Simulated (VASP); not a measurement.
# GaN (P3m1) in VASP: a series of runs, part 2 of 3

VASP 6.6.1. The steps go on from the part before.

## Step 4: Single point, PBE (atom 1 (Ga) moved +0.300 Å towards its neighbour atom 3 (N) at 1.937 Å)

Input file INCAR:

```
PREC     = Accurate       # precision mode
ENCUT    = 520            # plane-wave cutoff, eV
EDIFF    = 1E-6           # SCF threshold, eV
ISMEAR   = 0              # smearing method
SIGMA    = 0.05           # smearing width, eV
LREAL    = False          # projectors in reciprocal space
LASPH    = True           # aspherical terms in the spheres
NELM     = 100            # most SCF steps
ALGO     = Normal         # electronic algorithm
ISIF     = 2              # what is computed and relaxed
LWAVE    = False          # write WAVECAR
LCHARG   = False          # write CHGCAR
GGA      = PE             # functional
NBANDS   = 26             # bands
```

Input file KPOINTS:

```
regular mesh
0
Gamma
  12 12 6
```

Input file POSCAR:

```
GaN
1.0
    3.1799996605      0.0000000000      0.0000000000
   -1.5899998303      2.7539604900      0.0000000000
    0.0000000000      0.0000000000      5.1660000000
Ga N
2 2
Direct
    0.3333333333      0.6666666667      0.0580720093
    0.6666666667      0.3333333333      0.5000000000
    0.3333333333      0.6666666667      0.3750000000
    0.6666666667      0.3333333333      0.8750000000
```

Potentials or basis: VASP PAW PBE potentials, release 64 (Ga_d, N).

Command:

```
$ cat potpaw_PBE.64/Ga_d/POTCAR potpaw_PBE.64/N/POTCAR > POTCAR
$ mpirun -np 1 vasp_std > vasp.out
```

OUTCAR:

```text
PREC = Accurate
   ENCUT = 520
   EDIFF = 1E-6
   ISMEAR = 0
   LREAL = False
   LASPH = True
   NELM = 100
   ISIF = 2
   GGA = PE

 ion  position               nearest neighbor table
   1  0.333  0.667  0.058-   3 1.64   4 2.07   4 2.07   4 2.07
   2  0.667  0.333  0.500-   4 1.94   3 1.95   3 1.95   3 1.95
   3  0.333  0.667  0.375-   1 1.64   2 1.95   2 1.95   2 1.95
   4  0.667  0.333  0.875-   2 1.94   1 2.07   1 2.07   1 2.07

  LATTYP: Found a hexagonal cell.
 ALAT       =     3.1799996605
 C/A-ratio  =     1.6245284753

  Lattice vectors:

 A1 = (   3.1799996605,   0.0000000000,   0.0000000000)
 A2 = (  -1.5899998303,   2.7539604900,   0.0000000000)
 A3 = (   0.0000000000,   0.0000000000,   5.1660000000)

Analysis of symmetry for initial positions (statically):
=====================================================================
 Subroutine PRICEL returns:
 Original cell was already a primitive cell.

 Routine SETGRP: Setting up the symmetry group for a
 hexagonal supercell.

 Subroutine GETGRP returns: Found  6 space group operations
 (whereof  6 operations were pure point group operations)
 out of a pool of 24 trial point group operations.

The static configuration has the point symmetry C_3v.

Analysis of symmetry for dynamics (positions and initial velocities):
=====================================================================
 Subroutine PRICEL returns:
 Original cell was already a primitive cell.

 Routine SETGRP: Setting up the symmetry group for a
 hexagonal supercell.

 Subroutine GETGRP returns: Found  6 space group operations
 (whereof  6 operations were pure point group operations)
 out of a pool of 24 trial point group operations.

The dynamic configuration has the point symmetry C_3v.

 Subroutine INISYM returns: Found  6 space group operations
[... 111 lines left out ...]
   PSTRESS=    0.0 pullay stress
   NELECT =      36.0000    total number of electrons
   NUPDOWN=      -1.0000    fix difference up-down
   EMIN   =  10.00;   EMAX   =-10.00  energy-range for DOS
   EFERMI =   0.00;   METHOD = LEGACY
   ISMEAR =     0;   SIGMA  =   0.05  broadening in eV -4-tet -1-fermi 0-gaus
   EFERMI_NEDOS =   21; number of points for ismear=-14 and -15
   IALGO  =     38    algorithm
   IMIX   =      4    mixing-type and parameters
     AMIX     =   0.40;   BMIX     =  1.00
     AMIX_MAG =   1.60;   BMIX_MAG =  1.00
  volume/ion in A,a.u.               =      11.31        76.33
  Fermi-wavevector in a.u.,A,eV,Ry     =   1.517036  2.866783 31.312431  2.301399
  Thomas-Fermi vector in A             =   2.626346
   LORBIT       =      0    0 simple, 1 ext, 2 COOP (PROOUT), +10 PAW based schemes
   GGA     = PE    functional components
   LHFCALC =     F    Hartree Fock is set to
   AEXX    =    0.0000 exact exchange contribution
   IVDW    =     0    specifies the selected vdW correction
   LEPSILON=     F    determine dielectric tensor
   LRPA    =     F    only Hartree local field effects (RPA)
 non-spin polarized calculation
 Gauss-broadening in eV      SIGMA  =   0.05
  energy-cutoff  :      520.00
  volume of cell :       45.24
 maximum number of plane-waves:      1236
   NGX = 11   NGY = 11   NGZ = 19

 number of electron      36.0000002 magnetization

 Free energy of the ion-electron system (eV)
  ---------------------------------------------------
  ext. energy  EPLUGINS =         0.00000000
  ---------------------------------------------------
  free energy    TOTEN  =       -22.85576027 eV

  energy without entropy =      -22.85576027  energy(sigma->0) =      -22.85576027

 E-fermi :   6.4132     XC(G=0): -11.7175

 val. band max:        6.2090231110   @ k =   0.0000   0.0000   0.0000
 cond. band min:       7.0979441262   @ k =   0.0000   0.0000   0.0000
 fundamental gap:      0.8889210151
 Fermi energy:         6.4131514597

 k-point     1 :       0.0000    0.0000    0.0000
  band No.  band energies     occupation
      1     -11.8077      2.00000
      2      -9.1787      2.00000
      3      -8.5616      2.00000
      4      -8.5616      2.00000
      5      -8.2656      2.00000
      6      -8.2462      2.00000
[... 685 lines left out ...]
     25      17.0932      0.00000
     26      17.2862      0.00000

 [... further k-points ...]
[... 5 lines left out ...]
  --------------------------------------------------------------------------------------
  -------------------------------------------------------------------------------------
  Total        1.0623904      1.0623904     11.8588627     -0.0000000      0.0000000      0.0000000
  in kB       37.6231833     37.6231833    419.9663003     -0.0000000      0.0000000      0.0000000
  external PRESSURE =     165.0708889 kB  Pullay stress =       0.0000000 kB

 VOLUME and BASIS-vectors are now :
 -----------------------------------------------------------------------------
  energy-cutoff  :      520.00
  volume of cell :       45.24
      direct lattice vectors                 reciprocal lattice vectors
     3.179999661  0.000000000  0.000000000     0.314465442  0.181556708  0.000000000
    -1.589999830  2.753960490  0.000000000     0.000000000  0.363113416  0.000000000
     0.000000000  0.000000000  5.166000000     0.000000000  0.000000000  0.193573364

 POSITION                                       TOTAL-FORCE (eV/Angst)
 -----------------------------------------------------------------------------------
     -0.00000      1.83597      0.30000         0.000000     -0.000000    -11.313116
      1.59000      0.91799      2.58300        -0.000000      0.000000      2.515242
     -0.00000      1.83597      1.93725        -0.000000      0.000000      6.968694
      1.59000      0.91799      4.52025        -0.000000      0.000000      1.829179
 -----------------------------------------------------------------------------------
    total drift:                                0.000000     -0.000001     -0.000722

  FREE ENERGIE OF THE ION-ELECTRON SYSTEM (eV)
  ---------------------------------------------------
  free  energy   TOTEN  =       -22.8557602685 eV

  energy  without entropy=      -22.8557602685  energy(sigma->0) =      -22.85576027
```

It took 3.7 min on 1 thread of AMD EPYC 7R13, shared host; peak memory 0.2 GiB.

Results:

```
Free energy            : -22.8558 eV
Pressure               : 16.5 GPa
Largest force          : 11.313 eV/Å
Band gap on the k mesh : 0.89 eV, direct
```

Forces in eV/Å, atoms in the order of the input:
```
Ga    0.000   0.000 -11.313
Ga    0.000   0.000   2.515
N     0.000   0.000   6.969
N     0.000   0.000   1.829
```

Levels at points of the mesh, in eV from the valence-band top:
| k point | band 16 | band 17 | band 18 | band 19 | band 20 | band 21 |
| --- | --- | --- | --- | --- | --- | --- |
| (0.00, 0.00, 0.00) | -1.19 | 0.00 | 0.00 | 0.89 | 3.94 | 8.22 |
| (0.50, 0.00, 0.00) | -4.10 | -3.34 | -0.86 | 3.78 | 4.80 | 5.33 |
| (0.00, 0.00, 0.50) | -2.46 | -0.17 | -0.17 | 2.72 | 4.03 | 7.62 |
| (0.50, 0.00, 0.50) | -3.22 | -2.40 | -1.35 | 3.20 | 3.37 | 6.71 |

Caveat: the cell differs from its parent crystal (atom 1 (Ga) moved +0.300 Å towards its neighbour atom 3 (N) at 1.937 Å); forces of over 1 eV/Å act on the atoms, so gaps and moduli don't describe the material at rest.

[end of part 2 of 3]
